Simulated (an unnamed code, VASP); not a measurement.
## TiO2: VASP beside the unnamed code

INCAR

```
PREC = Accurate
ENCUT = 600
EDIFF = 1E-6
ISMEAR = 0
SIGMA = 0.05
LREAL = False
LASPH = True
NELM = 200
ALGO = Normal
ISIF = 2
LWAVE = False
LCHARG = True
LMAXMIX = 4
LDAU = True
LDAUTYPE = 2
LDAUL = 2 -1
LDAUU = 4 0
LDAUJ = 0 0
LDAUPRINT = 1
GGA = PE
LELF = True
LVHAR = True
NBANDS = 33
GGA_COMPAT = False
```

File KPOINTS:

```
regular mesh
0
Gamma
  8 8 8
```

Contents of POSCAR:

```
TiO2
1.0
   -1.8770500000      1.8770500000      4.8887928505
    1.8770500000     -1.8770500000      4.8887928505
    1.8770500000      1.8770500000     -4.8887928505
Ti O
2 4
Direct
    0.0000000000      0.0000000000      0.0000000000
    0.7500000000      0.2500000000      0.5000000000
    0.2052682436      0.2052682436      0.0000000000
    0.9552682436      0.4552682436      0.5000000000
    0.5447317564      0.0447317564      0.5000000000
    0.7947317564      0.7947317564      0.0000000000
```

Input for the unnamed code:

```yaml
crystal:
  lattice:
    - [-1.87705, 1.87705, 4.8887928505]
    - [1.87705, -1.87705, 4.8887928505]
    - [1.87705, 1.87705, -4.8887928505]
  atoms:
    - { symbol: Ti, position: [0.0, 0.0, 0.0] }
    - { symbol: Ti, position: [0.75, 0.25, 0.5] }
    - { symbol: O, position: [0.2052682436, 0.2052682436, 0.0] }
    - { symbol: O, position: [0.9552682436, 0.4552682436, 0.5] }
    - { symbol: O, position: [0.5447317564, 0.0447317564, 0.5] }
    - { symbol: O, position: [0.7947317564, 0.7947317564, 0.0] }
basis:
  ecutwfc: 520.0
kpoints:
  mp_grid: { grid: [8, 8, 8] }
hamiltonian:
  xc: pbe
  hubbard: { sites: [{ species: Ti, l: d, u_eff: 4.0 }] }
scf:
  occupations: { method: gaussian, width: 0.05 }
output:
  forces: true
  stress: true
  eigenvalues: true
```

Alike in both runs: task single point; functional PBE; k mesh 8 × 8 × 8; occupations gaussian, width 0.05 eV; no spin polarisation; Hubbard terms Ti d U = 4.0 eV.

|  | VASP | unnamed code |
| --- | --- | --- |
| version | VASP 6.6.1 | unnamed code |
| potentials or method | VASP PAW PBE potentials, release 64 (Ti_sv, O) | scalar-relativistic, plane waves, PAW |
| plane-wave cutoff (eV) | 600 | 520 |
| valence electrons in the cell | 48 | 48 |

The unnamed code gave:

- gap on the k mesh at the Fermi level (eV): 2.74
- least direct gap on the mesh (eV): 3.03
- pressure (GPa): 7.2
- traceless stress, the component that is largest in VASP (GPa): -2.54
- rms of the force components (eV/Å): 0.011

Question: Estimate VASP's values.

Answer: gap on the k mesh at the Fermi level (eV): 2.79; least direct gap on the mesh (eV): 3.08; pressure (GPa): 11.7; traceless stress, the component that is largest in VASP (GPa): -3.55; rms of the force components (eV/Å): 0.052.

The programs project onto different local orbitals, so the same U acts differently, and such runs can settle in different states. Atom by atom the forces differ by 0.062 eV/Å (rms over components).

Run times:

|  | VASP | unnamed code |
| --- | --- | --- |
| wall time | not given | 18 s |
| run on | 1 core | 2 threads |
| processor | virtual AMD Turin | Intel Xeon at 2.5 GHz (Skylake/Cascade Lake) |
| launch command | `mpirun -np 1 vasp_std > vasp.out` | `dft run input.yaml --threads 2 --pin off --max-ram 4096MiB --backend cpu --events-out ev --progress --plain --runs-dir out` |

Each time is that of a single run on a host shared with other jobs, which can slow it. A run may also have computed things that aren't shown. The unnamed code was a development build.
